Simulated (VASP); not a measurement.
# AlO2 (P1) in VASP: further runs

AlO2 is run at these levels: PBE; tasks: single point.

Everything below comes from runs of VASP 6.6.1. Logs are shortened: lines on timing, memory, paths and dates and some standing lists are left out, and cuts for length are marked.

### 1 The cell of the first run

The typed cell holds 24 atoms: a = 5.220 Å, b = 10.356 Å, c = 9.794 Å, α = 29.86°, β = 81.04°, γ = 69.10°.

### 2 Single point, PBE

Contents of INCAR:

```
SYSTEM = AlO2
PREC     = Accurate       ! precision mode
ENCUT    = 520            ! plane-wave cutoff, eV
EDIFF    = 1E-6           ! SCF threshold, eV
ISMEAR   = -1             ! smearing method
SIGMA    = 0.24           ! smearing width, eV
LREAL    = Auto         
LASPH    = .TRUE.         ! aspherical terms in the spheres
NELM     = 100            ! most SCF steps
ALGO     = Normal         ! electronic algorithm
ISIF     = 2              ! what is computed and relaxed
LWAVE    = .FALSE.        ! write WAVECAR
LCHARG   = .FALSE.        ! write CHGCAR
GGA      = PE             ! functional
NBANDS   = 78             ! bands
LUSENCCL = .FALSE.
```

Contents of KPOINTS:

```
Automatic mesh
0
G
  4 4 4
  0 0 0
```

Contents of POSCAR:

```
AlO2
1.0
    0.0000000000      2.8217070000      4.3915300000
    9.3791960000      0.0000000000      4.3915300000
    9.3791960000      2.8217070000      0.0000000000
Al O
8 16
Direct
    0.5544855728      0.4162239521      0.7206645402
    0.9356058689      0.0164541193      0.8356978136
    0.4715814173      0.0337549916      0.3112425967
    0.0188058899      0.5005347499      0.1823489429
    0.0422351676      0.9192292878      0.2420962672
    0.4324087847      0.5597055809      0.2913375149
    0.9559935554      0.5345803448      0.8261546265
    0.5298672791      0.9726386812      0.6706471612
    0.8615130620      0.3865030053      0.4213274314
    0.6621217606      0.1582756863      0.0724690385
    0.4056341454      0.3410759989      0.3617027893
    0.1176321677      0.1592872658      0.1261209930
    0.0521397960      0.6668579109      0.2672413445
    0.4134613638      0.7363884608      0.3035514232
    0.2531829337      0.0728082357      0.4474922250
    0.2354807994      0.3487802668      1.1431173329
    0.3398865742      0.8384043631      0.9155945937
    0.1375523912      0.6163078807      0.6189046045
    0.8205151356      0.8817162052      0.8245174635
    0.6572144177      0.6612554550      0.6035118023
    0.4899274207      0.2343759542      0.7241603638
    0.9293365677      0.1465527010      0.8691846820
    0.6652404331      0.6199153099     -0.0681196123
    0.8215970022      0.9217134158      0.5212780730
```

Potentials or basis: VASP PAW PBE potentials, release 64 (Al, O).

Launch:

```sh
$ cat potpaw_PBE.64/Al/POTCAR potpaw_PBE.64/O/POTCAR > POTCAR
$ mpirun -np 1 vasp_std > vasp.out
```

OUTCAR:

```text
SYSTEM = AlO2
   PREC = Accurate
   ENCUT = 520
   EDIFF = 1E-6
   ISMEAR = -1
   LREAL = Auto
   LASPH = .TRUE.
   NELM = 100
   ISIF = 2
   GGA = PE

 ion  position               nearest neighbor table
   1  0.554  0.416  0.721-  10 1.70  22 1.92  20 1.94  18 1.97  14 1.98  21 2.00   5 2.81   5 2.86
                             2 3.02   6 3.10   3 3.17   7 3.28   3 3.35
   2  0.936  0.016  0.836-  22 1.63  19 1.79  17 1.92   9 1.94  13 2.01  21 2.11   6 2.69   4 2.76
                             6 2.96   1 3.02   8 3.21   5 3.24   8 3.34   4 3.36
   3  0.472  0.034  0.311-  20 1.75  10 1.76  16 1.82  15 1.84  12 1.91  24 2.11   7 2.82   7 2.83
                             5 3.00   8 3.04   1 3.17   5 3.26   1 3.35
   4  0.019  0.501  0.182-   9 1.69  19 1.78  16 1.88  11 1.89  15 2.24  23 2.34  13 2.54   2 2.76
                             8 2.85   8 2.85   6 3.00   6 3.11   7 3.25   2 3.36
   5  0.042  0.919  0.242-  18 1.76  10 1.79  12 1.81  14 1.86  22 2.00  13 2.38   1 2.81   1 2.86
                             3 3.00   7 3.12   6 3.17   2 3.24   3 3.26   7 3.30
   6  0.432  0.560  0.291-  11 1.76  17 1.80  13 1.83  14 1.90   9 1.98  21 2.08   2 2.69   2 2.96
                             4 3.00   1 3.10   4 3.11   5 3.17   8 3.20   8 3.32
   7  0.956  0.535  0.826-  18 1.65  12 1.75  24 1.83  20 1.88  23 2.07  16 2.12   3 2.82   3 2.83
                             8 3.12   5 3.12   4 3.25   1 3.28   5 3.30
   8  0.530  0.973  0.671-  19 1.64  23 1.70  11 1.72  17 1.77  15 1.98  24 2.19   4 2.85   4 2.85
                             3 3.04   7 3.12   6 3.20   2 3.21   6 3.32   2 3.34
   9  0.862  0.387  0.421-   4 1.69   2 1.94   6 1.98
  10  0.662  0.158  0.072-   1 1.70   3 1.76   5 1.79
  11  0.406  0.341  0.362-   8 1.72   6 1.76   4 1.89
  12  0.118  0.159  0.126-   7 1.75   5 1.81   3 1.91
  13  0.052  0.667  0.267-   6 1.83   2 2.01   5 2.38   4 2.54
  14  0.413  0.736  0.304-   5 1.86   6 1.90   1 1.98
  15  0.253  0.073  0.447-  16 1.48   3 1.84   8 1.98   4 2.24
  16  0.235  0.349  0.143-  15 1.48   3 1.82   4 1.88   7 2.12
  17  0.340  0.838  0.916-   8 1.77   6 1.80   2 1.92
  18  0.138  0.616  0.619-   7 1.65   5 1.76   1 1.97
  19  0.821  0.882  0.825-   8 1.64   4 1.78   2 1.79
  20  0.657  0.661  0.604-   3 1.75   7 1.88   1 1.94
  21  0.490  0.234  0.724-   1 2.00   6 2.08   2 2.11
  22  0.929  0.147  0.869-   2 1.63   1 1.92   5 2.00
  23  0.665  0.620  0.932-   8 1.70   7 2.07   4 2.34
  24  0.822  0.922  0.521-   7 1.83   3 2.11   8 2.19

  LATTYP: Found a face centered orthorhombic cell.
 ALAT       =     5.6434140000
 B/A-ratio  =     1.5563380606
 C/A-ratio  =     3.3239439814

  Lattice vectors:

 A1 = (   9.3791960000,   0.0000000000,  -4.3915300000)
 A2 = (   9.3791960000,  -2.8217070000,   0.0000000000)
 A3 = (   0.0000000000,  -2.8217070000,  -4.3915300000)

Analysis of symmetry for initial positions (statically):
=====================================================================
 Subroutine PRICEL returns:
 Original cell was already a primitive cell.

 Routine SETGRP: Setting up the symmetry group for a
 face centered orthorhombic supercell.

 Subroutine GETGRP returns: Found  1 space group operations
 (whereof  1 operations were pure point group operations)
 out of a pool of  8 trial point group operations.

The static configuration has the point symmetry C_1 .

Analysis of symmetry for dynamics (positions and initial velocities):
=====================================================================
 Subroutine PRICEL returns:
 Original cell was already a primitive cell.

 Routine SETGRP: Setting up the symmetry group for a
 face centered orthorhombic supercell.

 Subroutine GETGRP returns: Found  1 space group operations
 (whereof  1 operations were pure point group operations)
 out of a pool of  8 trial point group operations.

The dynamic configuration has the point symmetry C_1 .

 Subroutine INISYM returns: Found  1 space group operations
 (whereof  1 operations are pure point group operations),
 and found     1 'primitive' translations

----------------------------------------------------------------------------------------

                                     Primitive cell

  volume of cell :     232.4467

  direct lattice vectors                    reciprocal lattice vectors
     0.000000000  2.821707000  4.391530000    -0.053309473  0.177197703  0.113855536
     9.379196000  0.000000000  4.391530000     0.053309473 -0.177197703  0.113855536
     9.379196000  2.821707000  0.000000000     0.053309473  0.177197703 -0.113855536

  length of vectors
     5.219920127 10.356391908  9.794454962     0.217264836  0.217264836  0.217264836

  position of ions in fractional coordinates (direct lattice)
     0.554485573  0.416223952  0.720664540
     0.935605869  0.016454119  0.835697814
     0.471581417  0.033754992  0.311242597
     0.018805890  0.500534750  0.182348943
     0.042235168  0.919229288  0.242096267
     0.432408785  0.559705581  0.291337515
[... 16 lines left out ...]
     0.665240433  0.619915310  0.931880388
     0.821597002  0.921713416  0.521278073

  ion indices of the primitive-cell ions
   primitive index   ion index
                 1           1
                 2           2
                 3           3
                 4           4
                 5           5
                 6           6
[... 16 lines left out ...]
                23          23
                24          24

----------------------------------------------------------------------------------------

 KPOINTS: Automatic mesh

Automatic generation of k-mesh.
 Grid dimensions read from file:
 generate k-points for:    4    4    4

 Generating k-lattice:

  Cartesian coordinates                     Fractional coordinates (reciprocal lattice)
    -0.013327368  0.044299426  0.028463884     0.250000000  0.000000000  0.000000000
     0.013327368 -0.044299426  0.028463884     0.000000000  0.250000000  0.000000000
     0.013327368  0.044299426 -0.028463884     0.000000000  0.000000000  0.250000000

  Length of vectors
     0.054316209  0.054316209  0.054316209

  Shift w.r.t. Gamma in fractional coordinates (k-lattice)
     0.000000000  0.000000000  0.000000000

 Subroutine IBZKPT returns following result:
 ===========================================

 Found     36 irreducible k-points:

 Following reciprocal coordinates:
            Coordinates               Weight
  0.000000  0.000000  0.000000      1.000000
  0.250000  0.000000  0.000000      2.000000
  0.000000  0.000000  0.250000      2.000000
  0.000000  0.250000  0.000000      2.000000
 -0.250000 -0.250000 -0.250000      2.000000
  0.500000  0.000000  0.000000      1.000000
[... 16 lines left out ...]
 -0.250000  0.000000  0.250000      2.000000
 -0.250000  0.500000 -0.250000      2.000000
 [... further k-points ...]
   k-points           NKPTS =     36   k-points in BZ     NKDIM =     36   number of bands    NBANDS=     78
   number of dos      NEDOS =    301   number of ions     NIONS =     24
   total plane-waves  NPLWV = 256000
   dimension x,y,z NGX =    40 NGY =   80 NGZ =   80
   dimension x,y,z NGXF=    80 NGYF=  160 NGZF=  160
   ions per type =               8  16
   NGX,Y,Z   is equivalent  to a cutoff of  12.74, 12.84, 13.58 a.u.
   NGXF,Y,Z  is equivalent  to a cutoff of  25.48, 25.68, 27.16 a.u.
 SYSTEM =  AlO2
   PREC   = accura    normal or accurate (medium, high low for compatibility)
   ISTART =      0    job   : 0-new  1-cont  2-samecut
   ICHARG =      2    charge: 1-file 2-atom 10-const
   ISPIN  =      1    spin polarized calculation?
   LNONCOLLINEAR =      F non collinear calculations
   LSORBIT =      F    spin-orbit coupling
   LASPH  =      T    aspherical Exc in radial PAW
   ENCUT  =  520.0 eV  38.22 Ry    6.18 a.u.   9.71 19.26 18.21*2*pi/ulx,y,z
   NELM   =    100;   NELMIN=  2; NELMDL= -5     # of ELM steps
   EDIFF  = 0.1E-05   stopping-criterion for ELM
   LREAL  =      T    real-space projection
   EDIFFG = 0.1E-04   stopping-criterion for IOM
   NSW    =      0    number of steps for IOM
   IBRION =     -1    ionic relax: 0-MD 1-quasi-New 2-CG
   NFREE  =      0    steps in history (QN), initial steepest desc. (CG)
   ISIF   =      2    stress and relaxation
   ISYM   =      2    0-nonsym 1-usesym 2-fastsym
   POTIM  = 0.5000    time-step for ionic-motion
   TEBEG  =    0.0;   TEEND  =   0.0 temperature during run
   PSTRESS=    0.0 pullay stress
   NELECT =     120.0000    total number of electrons
   NUPDOWN=      -1.0000    fix difference up-down
   EMIN   =  10.00;   EMAX   =-10.00  energy-range for DOS
   EFERMI =   0.00;   METHOD = LEGACY
   ISMEAR =    -1;   SIGMA  =   0.24  broadening in eV -4-tet -1-fermi 0-gaus
   EFERMI_NEDOS =   21; number of points for ismear=-14 and -15
   IALGO  =     38    algorithm
   IMIX   =      4    mixing-type and parameters
     AMIX     =   0.40;   BMIX     =  1.00
     AMIX_MAG =   1.60;   BMIX_MAG =  1.00
  volume/ion in A,a.u.               =       9.69        65.36
  Fermi-wavevector in a.u.,A,eV,Ry     =   1.313290  2.481759 23.466401  1.724732
  Thomas-Fermi vector in A             =   2.443623
   LORBIT       =      0    0 simple, 1 ext, 2 COOP (PROOUT), +10 PAW based schemes
   GGA     = PE    functional components
   LHFCALC =     F    Hartree Fock is set to
   AEXX    =    0.0000 exact exchange contribution
   IVDW    =     0    specifies the selected vdW correction
   LEPSILON=     F    determine dielectric tensor
   LRPA    =     F    only Hartree local field effects (RPA)
 non-spin polarized calculation
  energy-cutoff  :      520.00
  volume of cell :      232.45
 maximum number of plane-waves:      6297
 NGX is ok and might be reduce to    40
   NGX = 19   NGY = 39   NGZ = 37

 number of electron     119.9999989 magnetization

 Free energy of the ion-electron system (eV)
  ---------------------------------------------------
  ext. energy  EPLUGINS =         0.00000000
  ---------------------------------------------------
  free energy    TOTEN  =      -155.85566201 eV

  energy without entropy =     -153.60976926  energy(sigma->0) =     -154.73271564

 E-fermi :   3.9513     XC(G=0): -10.7054

 val. band max:        3.9510504912   @ k =   0.0000   0.5000   0.5000
 cond. band min:       3.9527767088   @ k =  -0.2500  -0.2500   0.2500
 fundamental gap:      0.0017262175
 Fermi energy:         3.9513251876

 k-point     1 :       0.0000    0.0000    0.0000
  band No.  band energies     occupation
      1     -18.9594      2.00000
      2     -15.3148      2.00000
      3     -14.8426      2.00000
      4     -14.3245      2.00000
      5     -13.7060      2.00000
      6     -13.4803      2.00000
[... 64 lines left out ...]
     71      14.0010      0.00000
     72      14.1372      0.00000
[... 1723 lines left out ...]
     71      14.0337      0.00000
     72      14.1510      0.00000

 [... further k-points ...]

 [bands above 72 left out]

------------------------ aborting loop because EDIFF is reached ----------------------------------------

  FORCE on cell =-STRESS in cart. coord.  units (eV):
  Direction    XX          YY          ZZ          XY          YZ          ZX
  --------------------------------------------------------------------------------------
  -------------------------------------------------------------------------------------
  Total       31.4703648     25.1891174     24.7701542     -4.5397689     -4.9332446      1.8842468
  in kB      216.9146991    173.6201620    170.7323885    -31.2911088    -34.0032050     12.9874832
  external PRESSURE =     187.0890832 kB  Pullay stress =       0.0000000 kB

 VOLUME and BASIS-vectors are now :
 -----------------------------------------------------------------------------
  energy-cutoff  :      520.00
  volume of cell :      232.45
      direct lattice vectors                 reciprocal lattice vectors
     0.000000000  2.821707000  4.391530000    -0.053309473  0.177197703  0.113855536
     9.379196000  0.000000000  4.391530000     0.053309473 -0.177197703  0.113855536
     9.379196000  2.821707000  0.000000000     0.053309473  0.177197703 -0.113855536

 POSITION                                       TOTAL-FORCE (eV/Angst)
 -----------------------------------------------------------------------------------
     10.66310      3.59810      4.26290        -0.946958     -2.275194      1.172739
      7.99250      4.99810      4.18100        -3.424961     -1.372702     -0.207993
      3.23580      2.20890      2.21920        -1.356769      0.552990     -0.259847
      6.40490      0.56760      2.28070        -1.452751      0.234419      1.081599
     10.89230      0.80230      4.22230        -1.183211     -0.892320      1.411897
      7.98210      2.04220      4.35690         1.212520      2.283026      0.787139
[... 16 lines left out ...]
     14.55460      4.50661      5.64380        -3.248249      2.628107     -0.721928
     13.53410      3.78920      7.65580         1.463280     -0.831403     -1.087337
 -----------------------------------------------------------------------------------
    total drift:                                0.001202      0.008121     -0.001502

  FREE ENERGIE OF THE ION-ELECTRON SYSTEM (eV)
  ---------------------------------------------------
  free  energy   TOTEN  =      -155.8556620144 eV

  energy  without entropy=     -153.6097692589  energy(sigma->0) =     -154.73271564
```

It took 8.5 min on 1 × NVIDIA H100 80GB with 1 thread of AMD EPYC 7R13 (Zen 3), shared host; peak memory 1.8 GiB.

What came out:

* Free energy: -155.8557 eV
* Pressure: 18.7 GPa
* Largest force: 5.840 eV/Å
* Band gap on the k mesh: zero (bands 60 and 61 overlap by 0.20 eV)

Forces in eV/Å, atoms in the order of the input:
```
Al  -0.947 -2.275  1.173
Al  -3.425 -1.373 -0.208
Al  -1.357  0.553 -0.260
Al  -1.453  0.234  1.082
Al  -1.183 -0.892  1.412
Al   1.213  2.283  0.787
Al   2.119 -1.218 -3.169
Al  -1.186 -2.309 -0.617
O    0.332 -0.583 -2.299
O    1.353  0.829 -2.017
O    0.232 -1.654 -0.606
O   -0.570  1.480 -0.011
O    0.252 -1.232 -0.261
O   -0.228  0.576 -0.356
O    0.853  0.149 -1.029
O    0.564 -2.134  1.536
O    2.340 -1.623 -0.632
O   -3.155  2.086  3.168
O    2.280  4.507  2.930
O   -0.591  0.264 -1.992
O    0.298  0.242  0.926
O    4.044  0.293  2.251
O   -3.248  2.628 -0.722
O    1.463 -0.831 -1.087
```

Stress tensor (GPa, compression positive):
```
21.69 -3.13  1.30
-3.13 17.36 -3.40
 1.30 -3.40 17.07
```

Levels at points of the mesh, in eV from the Fermi level:
| k point | band 57 | band 58 | band 59 | band 60 | band 61 | band 62 | band 63 | band 64 |
| --- | --- | --- | --- | --- | --- | --- | --- | --- |
| (0.00, 0.00, 0.00) | -0.40 | -0.25 | -0.08 | 0.04 | 0.18 | 0.19 | 0.29 | 3.73 |
| (0.50, 0.00, 0.00) | -0.41 | -0.38 | -0.30 | -0.17 | 0.01 | 0.22 | 0.28 | 3.74 |
| (0.00, 0.00, 0.50) | -0.53 | -0.44 | -0.25 | -0.07 | 0.12 | 0.21 | 0.29 | 3.42 |
| (0.00, 0.50, 0.00) | -0.49 | -0.40 | -0.34 | -0.12 | 0.14 | 0.23 | 0.27 | 3.42 |
| (0.50, 0.50, 0.50) | -0.44 | -0.31 | -0.20 | -0.16 | 0.04 | 0.24 | 0.28 | 3.74 |
| (0.50, 0.50, 0.00) | -0.68 | -0.57 | -0.47 | -0.26 | -0.12 | 0.05 | 0.19 | 3.45 |
| (0.50, 0.00, 0.50) | -0.75 | -0.62 | -0.49 | -0.30 | -0.10 | 0.09 | 0.22 | 3.45 |
| (0.00, 0.50, 0.50) | -0.34 | -0.20 | -0.13 | 0.00 | 0.10 | 0.16 | 0.24 | 3.73 |

Caveat: the cell stands under pressure; the atoms stand as in a frame of molecular dynamics; forces of over 1 eV/Å act on the atoms, so gaps and moduli don't describe the material at rest.

(Part 1 of 2 ends here.)
